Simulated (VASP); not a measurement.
# Ti (Fd-3m) in VASP: notebook

Ti is run at these levels: PBEsol; tasks: relaxation of cell and atoms.

Everything below comes from runs of VASP 6.6.1. Logs are shortened: lines on timing, memory, paths and dates and some standing lists are left out, and cuts for length are marked.

### Step 1. The cell of the first run

Symmetry: Fd-3m, No. 227, cubic system. Conventional cell: a = 5.680 Å, b = 5.680 Å, c = 5.680 Å, α = 90.00°, β = 90.00°, γ = 90.00°. Ti (site symmetry -43m) has 4 Ti at 2.46 Å within 3.2 Å.

This isn't the form of Ti at room conditions, which is hcp.

### Step 2. Relaxation of cell and atoms, PBEsol

INCAR

```
SYSTEM = Ti
  PREC = Accurate
  ENCUT = 500
  EDIFF = 1E-7
  ISMEAR = 1
  SIGMA = 0.1
  LREAL = .FALSE.
  LASPH = .TRUE.
  NELM = 120
  ALGO = Normal
  ISIF = 3
  LWAVE = .FALSE.
  LCHARG = .FALSE.
  GGA = PS
  IBRION = 2
  NSW = 80
  EDIFFG = -0.01
  GGA_COMPAT = .FALSE.
  NELMIN = 4
```

KPOINTS

```
regular mesh
0
G
  5 5 5
  0 0 0
```

POSCAR

```
Ti
1.0
    0.0000000000      2.8400000000      2.8400000000
    2.8400000000      0.0000000000      2.8400000000
    2.8400000000      2.8400000000      0.0000000000
Ti
2
Direct
    0.0000000000      0.0000000000      0.0000000000
    0.2500000000      0.2500000000      0.2500000000
```

Potentials or basis: VASP PAW PBE potentials, release 64 (Ti_sv).

Started as:

```console
$ cat potpaw_PBE.64/Ti_sv/POTCAR > POTCAR
$ mpirun -np 1 vasp_std > vasp.out
```

OUTCAR:

```text
SYSTEM = Ti
   PREC = Accurate
   ENCUT = 500
   EDIFF = 1E-7
   ISMEAR = 1
   LREAL = .FALSE.
   LASPH = .TRUE.
   NELM = 120
   ISIF = 3
   GGA = PS
   IBRION = 2
   NSW = 80
   EDIFFG = -0.01
   NELMIN = 4

 ion  position               nearest neighbor table
   1  0.000  0.000  0.000-   2 2.46   2 2.46   2 2.46   2 2.46
   2  0.250  0.250  0.250-   1 2.46   1 2.46   1 2.46   1 2.46

  LATTYP: Found a face centered cubic cell.
 ALAT       =     5.6800000000

  Lattice vectors:

 A1 = (   0.0000000000,   2.8400000000,   2.8400000000)
 A2 = (   2.8400000000,   0.0000000000,   2.8400000000)
 A3 = (   2.8400000000,   2.8400000000,   0.0000000000)

Analysis of symmetry for initial positions (statically):
=====================================================================
 Subroutine PRICEL returns:
 Original cell was already a primitive cell.

 Routine SETGRP: Setting up the symmetry group for a
 face centered cubic supercell.

 Subroutine GETGRP returns: Found 48 space group operations
 (whereof 24 operations were pure point group operations)
 out of a pool of 48 trial point group operations.

The static configuration has the point symmetry T_d .
 The point group associated with its full space group is O_h .

Analysis of symmetry for dynamics (positions and initial velocities):
=====================================================================
 Subroutine PRICEL returns:
 Original cell was already a primitive cell.

 Routine SETGRP: Setting up the symmetry group for a
 face centered cubic supercell.

 Subroutine GETGRP returns: Found 48 space group operations
 (whereof 24 operations were pure point group operations)
 out of a pool of 48 trial point group operations.

The dynamic configuration has the point symmetry T_d .
 The point group associated with its full space group is O_h .

 Subroutine INISYM returns: Found 48 space group operations
 (whereof 24 operations are pure point group operations),
 and found     1 'primitive' translations

----------------------------------------------------------------------------------------

                                     Primitive cell

  volume of cell :      45.8126

  direct lattice vectors                    reciprocal lattice vectors
     0.000000000  2.840000000  2.840000000    -0.176056338  0.176056338  0.176056338
     2.840000000  0.000000000  2.840000000     0.176056338 -0.176056338  0.176056338
     2.840000000  2.840000000  0.000000000     0.176056338  0.176056338 -0.176056338

  length of vectors
     4.016366517  4.016366517  4.016366517     0.304938522  0.304938522  0.304938522

  position of ions in fractional coordinates (direct lattice)
     0.000000000  0.000000000  0.000000000
     0.250000000  0.250000000  0.250000000

  ion indices of the primitive-cell ions
   primitive index   ion index
                 1           1
                 2           2

----------------------------------------------------------------------------------------

 KPOINTS: regular mesh

Automatic generation of k-mesh.
 Grid dimensions read from file:
 generate k-points for:    5    5    5

 Generating k-lattice:

  Cartesian coordinates                     Fractional coordinates (reciprocal lattice)
    -0.035211268  0.035211268  0.035211268     0.200000000  0.000000000  0.000000000
     0.035211268 -0.035211268  0.035211268     0.000000000  0.200000000  0.000000000
     0.035211268  0.035211268 -0.035211268     0.000000000  0.000000000  0.200000000

  Length of vectors
     0.060987704  0.060987704  0.060987704

  Shift w.r.t. Gamma in fractional coordinates (k-lattice)
     0.000000000  0.000000000  0.000000000

 Subroutine IBZKPT returns following result:
 ===========================================

 Found     10 irreducible k-points:

 Following reciprocal coordinates:
            Coordinates               Weight
  0.000000  0.000000  0.000000      1.000000
  0.200000  0.000000  0.000000      8.000000
  0.400000  0.000000  0.000000      8.000000
  0.200000  0.200000  0.000000      6.000000
  0.400000  0.200000  0.000000     24.000000
 -0.400000  0.200000  0.000000     24.000000
 -0.200000  0.200000  0.000000     12.000000
  0.400000  0.400000  0.000000      6.000000
 -0.400000  0.400000  0.000000     12.000000
 -0.400000  0.400000  0.200000     24.000000
   k-points           NKPTS =     10   k-points in BZ     NKDIM =     10   number of bands    NBANDS=     16
   number of dos      NEDOS =    301   number of ions     NIONS =      2
   total plane-waves  NPLWV =  27000
   dimension x,y,z NGX =    30 NGY =   30 NGZ =   30
   dimension x,y,z NGXF=    60 NGYF=   60 NGZF=   60
   ions per type =               2
   NGX,Y,Z   is equivalent  to a cutoff of  12.42, 12.42, 12.42 a.u.
   NGXF,Y,Z  is equivalent  to a cutoff of  24.84, 24.84, 24.84 a.u.
 SYSTEM =  Ti
   PREC   = accura    normal or accurate (medium, high low for compatibility)
   ISTART =      0    job   : 0-new  1-cont  2-samecut
   ICHARG =      2    charge: 1-file 2-atom 10-const
   ISPIN  =      1    spin polarized calculation?
   LNONCOLLINEAR =      F non collinear calculations
   LSORBIT =      F    spin-orbit coupling
   LASPH  =      T    aspherical Exc in radial PAW
   ENCUT  =  500.0 eV  36.75 Ry    6.06 a.u.   7.32  7.32  7.32*2*pi/ulx,y,z
   NELM   =    120;   NELMIN=  4; NELMDL= -5     # of ELM steps
   EDIFF  = 0.1E-06   stopping-criterion for ELM
   LREAL  =      F    real-space projection
   EDIFFG = -.1E-01   stopping-criterion for IOM
   NSW    =     80    number of steps for IOM
   IBRION =      2    ionic relax: 0-MD 1-quasi-New 2-CG
   NFREE  =      1    steps in history (QN), initial steepest desc. (CG)
   ISIF   =      3    stress and relaxation
   ISYM   =      2    0-nonsym 1-usesym 2-fastsym
   POTIM  = 0.5000    time-step for ionic-motion
   TEBEG  =    0.0;   TEEND  =   0.0 temperature during run
   PSTRESS=    0.0 pullay stress
   NELECT =      24.0000    total number of electrons
   NUPDOWN=      -1.0000    fix difference up-down
   EMIN   =  10.00;   EMAX   =-10.00  energy-range for DOS
   EFERMI =   0.00;   METHOD = LEGACY
   ISMEAR =     1;   SIGMA  =   0.10  broadening in eV -4-tet -1-fermi 0-gaus
   EFERMI_NEDOS =   21; number of points for ismear=-14 and -15
   IALGO  =     38    algorithm
   IMIX   =      4    mixing-type and parameters
     AMIX     =   0.40;   BMIX     =  1.00
     AMIX_MAG =   1.60;   BMIX_MAG =  1.00
  volume/ion in A,a.u.               =      22.91       154.58
  Fermi-wavevector in a.u.,A,eV,Ry     =   1.319725  2.493919 23.696929  1.741675
  Thomas-Fermi vector in A             =   2.449603
   LORBIT       =      0    0 simple, 1 ext, 2 COOP (PROOUT), +10 PAW based schemes
   GGA     = PS    functional components
   LHFCALC =     F    Hartree Fock is set to
   AEXX    =    0.0000 exact exchange contribution
   IVDW    =     0    specifies the selected vdW correction
   LEPSILON=     F    determine dielectric tensor
   LRPA    =     F    only Hartree local field effects (RPA)
 conjugate gradient relaxation of ions
 non-spin polarized calculation
 Methfessel and Paxton  Order N= 1 SIGMA  =   0.10
  energy-cutoff  :      500.00
  volume of cell :       45.81
 maximum number of plane-waves:      1211
 NGX is ok and might be reduce to    30

--------------------------------------- Ionic step        1  -------------------------------------------

 number of electron      24.0000002 magnetization

 Free energy of the ion-electron system (eV)
  ---------------------------------------------------
  ext. energy  EPLUGINS =         0.00000000
  ---------------------------------------------------
  free energy    TOTEN  =       -11.85735928 eV

  energy without entropy =      -11.84371319  energy(sigma->0) =      -11.85281058

------------------------ aborting loop because EDIFF is reached ----------------------------------------

  FORCE on cell =-STRESS in cart. coord.  units (eV):
  Direction    XX          YY          ZZ          XY          YZ          ZX
  --------------------------------------------------------------------------------------
  -------------------------------------------------------------------------------------
  Total       -0.7506113     -0.7506113     -0.7506113      0.0000000     -0.0000000      0.0000000
  in kB      -26.2506867    -26.2506867    -26.2506867      0.0000000     -0.0000000      0.0000000
  external PRESSURE =     -26.2506867 kB  Pullay stress =       0.0000000 kB

 VOLUME and BASIS-vectors are now :
 -----------------------------------------------------------------------------
  energy-cutoff  :      500.00
  volume of cell :       45.81
      direct lattice vectors                 reciprocal lattice vectors
     0.000000000  2.840000000  2.840000000    -0.176056338  0.176056338  0.176056338
     2.840000000  0.000000000  2.840000000     0.176056338 -0.176056338  0.176056338
     2.840000000  2.840000000  0.000000000     0.176056338  0.176056338 -0.176056338

 POSITION                                       TOTAL-FORCE (eV/Angst)
 -----------------------------------------------------------------------------------
      0.00000      0.00000      0.00000        -0.000000     -0.000000     -0.000000
      1.42000      1.42000      1.42000         0.000000      0.000000      0.000000
 -----------------------------------------------------------------------------------
    total drift:                                0.000000      0.000000      0.000000

  FREE ENERGIE OF THE ION-ELECTRON SYSTEM (eV)
  ---------------------------------------------------
  free  energy   TOTEN  =       -11.8573592765 eV
[... 89 lines left out ...]
 VOLUME and BASIS-vectors are now :
 -----------------------------------------------------------------------------
  energy-cutoff  :      500.00
  volume of cell :       41.76
      direct lattice vectors                 reciprocal lattice vectors
     0.000000000  2.753666626  2.753666626    -0.181576083  0.181576083  0.181576083
     2.753666626  0.000000000  2.753666626     0.181576083 -0.181576083  0.181576083
     2.753666626  2.753666626 -0.000000000     0.181576083  0.181576083 -0.181576083

 POSITION                                       TOTAL-FORCE (eV/Angst)
 -----------------------------------------------------------------------------------
      0.00000      0.00000      0.00000         0.000000      0.000000      0.000000
      1.37683      1.37683      1.37683        -0.000000     -0.000000     -0.000000
 -----------------------------------------------------------------------------------
    total drift:                                0.000000      0.000000      0.000000

  FREE ENERGIE OF THE ION-ELECTRON SYSTEM (eV)
  ---------------------------------------------------
  free  energy   TOTEN  =       -11.8927891279 eV

  energy  without entropy=      -11.8779544589  energy(sigma->0) =      -11.88784424

--------------------------------------- Ionic step        5  -------------------------------------------

 number of electron      23.9999992 magnetization

 Free energy of the ion-electron system (eV)
  ---------------------------------------------------
  ext. energy  EPLUGINS =         0.00000000
  ---------------------------------------------------
  free energy    TOTEN  =       -11.89284748 eV

  energy without entropy =      -11.87813331  energy(sigma->0) =      -11.88794276

 E-fermi :   6.0064     XC(G=0): -10.4991

 val. band max:        6.0018365280   @ k =   0.4000   0.4000   0.0000
 cond. band min:       6.0269671222   @ k =   0.4000   0.0000   0.0000
 fundamental gap:      0.0251305942
 Fermi energy:         6.0064311177

 k-point     1 :       0.0000    0.0000    0.0000
  band No.  band energies     occupation
      1     -50.4384      2.00000
      2     -49.7489      2.00000
      3     -27.0144      2.00000
      4     -27.0144      2.00000
      5     -27.0144      2.00000
      6     -26.0873      2.00000
[... 8 lines left out ...]
     15       7.8914     -0.00000
     16       7.8914     -0.00000

 k-point     2 :       0.2000    0.0000    0.0000
  band No.  band energies     occupation
      1     -50.3916      2.00000
      2     -49.7983      2.00000
      3     -27.0584      2.00000
      4     -27.0584      2.00000
      5     -27.0201      2.00000
      6     -26.0876      2.00000
[... 8 lines left out ...]
     15       7.1095     -0.00000
     16       7.9025     -0.00000
[... 163 lines left out ...]
 VOLUME and BASIS-vectors are now :
 -----------------------------------------------------------------------------
  energy-cutoff  :      500.00
  volume of cell :       41.65
      direct lattice vectors                 reciprocal lattice vectors
     0.000000000  2.751228219  2.751228219    -0.181737013  0.181737013  0.181737013
     2.751228219  0.000000000  2.751228219     0.181737013 -0.181737013  0.181737013
     2.751228219  2.751228219 -0.000000000     0.181737013  0.181737013 -0.181737013

 POSITION                                       TOTAL-FORCE (eV/Angst)
 -----------------------------------------------------------------------------------
      0.00000      0.00000      0.00000         0.000000      0.000000      0.000000
      1.37561      1.37561      1.37561        -0.000000     -0.000000     -0.000000
 -----------------------------------------------------------------------------------
    total drift:                                0.000000     -0.000000      0.000000

  FREE ENERGIE OF THE ION-ELECTRON SYSTEM (eV)
  ---------------------------------------------------
  free  energy   TOTEN  =       -11.8928474831 eV

  energy  without entropy=      -11.8781333124  energy(sigma->0) =      -11.88794276

 reached required accuracy - stopping structural energy minimisation
```

It took 51 s on 1 thread of Intel Xeon 8481C, shared host; peak memory 0.17 GiB.

Results:

| Property | Result |
| --- | --- |
| Free energy | -11.8928 eV |
| Relaxed volume | 20.82 Å³/atom |
| Relaxed cell | a = 3.891 Å, b = 3.891 Å, c = 3.891 Å, α = 60.00°, β = 60.00°, γ = 60.00° |
| Space group after relaxing (to 0.1 Å) | Fd-3m (No. 227) |
| Energy gained by relaxing | 17.7 meV/atom |
| Ionic steps | 5 |
| Pressure after relaxing | 0.0 GPa |
| Band gap on the k mesh | zero (bands 12 and 13 overlap by 0.22 eV) |

The path:
| step | energy change (eV) | largest force (eV/Å) | pressure (GPa) | volume (Å³) |
| --- | --- | --- | --- | --- |
| 1 | 0.0000 | 0.0000 | -2.63 | 45.81 |
| 2 | -0.0273 | 0.0000 | -1.24 | 43.37 |
| 3 | -0.0354 | 0.0000 | 0.24 | 41.47 |
| 4 | -0.0354 | 0.0000 | -0.14 | 41.76 |
| 5 | -0.0355 | 0.0000 | -0.02 | 41.65 |

Final structure:
```xyz
2
Lattice="0.0000 2.7512 2.7512 2.7512 0.0000 2.7512 2.7512 2.7512 0.0000" Properties=species:S:1:pos:R:3 pbc="T T T"
Ti    0.0000    0.0000    0.0000
Ti    1.3756    1.3756    1.3756
```

Levels at points of the mesh, in eV from the Fermi level:
```csv
k point,band 9,band 10,band 11,band 12,band 13,band 14,band 15,band 16
"(0.00, 0.00, 0.00)",-4.95,-0.73,-0.73,-0.12,-0.12,-0.12,1.88,1.88
```

Caveat: the k points lie up to 0.40 Å⁻¹ apart in the final cell; the PAW data sets were made with another functional, which shifts forces and pressure a little.

### Step 3. Relaxation of cell and atoms, PBEsol, target pressure 20 GPa, at which the enthalpy is minimised

INCAR

```
ALGO = Normal
EDIFF = 1E-7
EDIFFG = -0.01
ENCUT = 500
GGA = PS
GGA_COMPAT = False
IBRION = 2
ISIF = 3
ISMEAR = 1
LASPH = True
LCHARG = False
LREAL = False
LWAVE = False
NELM = 120
NELMIN = 4
NSW = 80
PREC = Accurate
PSTRESS = 200.0
SIGMA = 0.1
```

KPOINTS

```
k-points
0
Gamma
  5 5 5
```

POSCAR is that of step 2.

Potentials or basis: VASP PAW PBE potentials, release 64 (Ti_sv).

Started as:

```console
$ cat potpaw_PBE.64/Ti_sv/POTCAR > POTCAR
$ mpirun -np 1 vasp_std > vasp.out
```

Wall time 57 s (1 thread of Intel Xeon 8481C, shared host); peak memory 0.17 GiB.

Results (log left out):

| Quantity | Value |
| --- | --- |
| Free energy | -11.4584 eV |
| Relaxed volume | 15.43 Å³/atom |
| Relaxed cell | a = 3.521 Å, b = 3.521 Å, c = 3.521 Å, α = 60.00°, β = 60.00°, γ = 60.00° |
| Space group after relaxing (to 0.1 Å) | Fd-3m (No. 227) |
| Energy change on relaxing (the run minimises the enthalpy) | +199.5 meV/atom |
| Ionic steps | 6 |
| Pressure after relaxing | 20.0 GPa |
| Band gap on the k mesh | zero (bands 12 and 13 overlap by 0.72 eV) |

Step by step:
| step | energy change (eV) | largest force (eV/Å) | pressure (GPa) | volume (Å³) |
| --- | --- | --- | --- | --- |
| 1 | 0.0000 | 0.0000 | -2.63 | 45.81 |
| 2 | 0.9776 | 0.0000 | 38.70 | 27.54 |
| 3 | 0.3936 | 0.0000 | 19.84 | 30.91 |
| 4 | 0.4265 | 0.0000 | 20.82 | 30.65 |
| 5 | 0.3843 | 0.0000 | 19.54 | 30.98 |
| 6 | 0.3990 | 0.0000 | 19.98 | 30.86 |

Final structure:
```
Ti
1.0
     0.00000    2.48965    2.48965
     2.48965    0.00000    2.48965
     2.48965    2.48965    0.00000
Ti
2
Direct
  0.00000 0.00000 0.00000
  0.25000 0.25000 0.25000
```

Levels at points of the mesh, in eV from the Fermi level:
| k point | band 8 | band 9 | band 10 | band 11 | band 12 | band 13 | band 14 | band 15 | band 16 |
| --- | --- | --- | --- | --- | --- | --- | --- | --- | --- |
| (0.00, 0.00, 0.00) | -31.43 | -5.43 | -1.40 | -1.40 | -0.08 | -0.08 | -0.08 | 2.61 | 2.61 |

Caveat: the k points lie up to 0.44 Å⁻¹ apart in the final cell, too coarse for converged energies and pressures of a metal; the cell is relaxed towards a set pressure, so the run minimises the enthalpy, not the energy; the volume moved by over 15 % at a fixed basis, so the end points are rough; the PAW data sets were made with another functional, which shifts forces and pressure a little.

The gap in the log of VASP goes by the Fermi energy; the results here count the filled bands.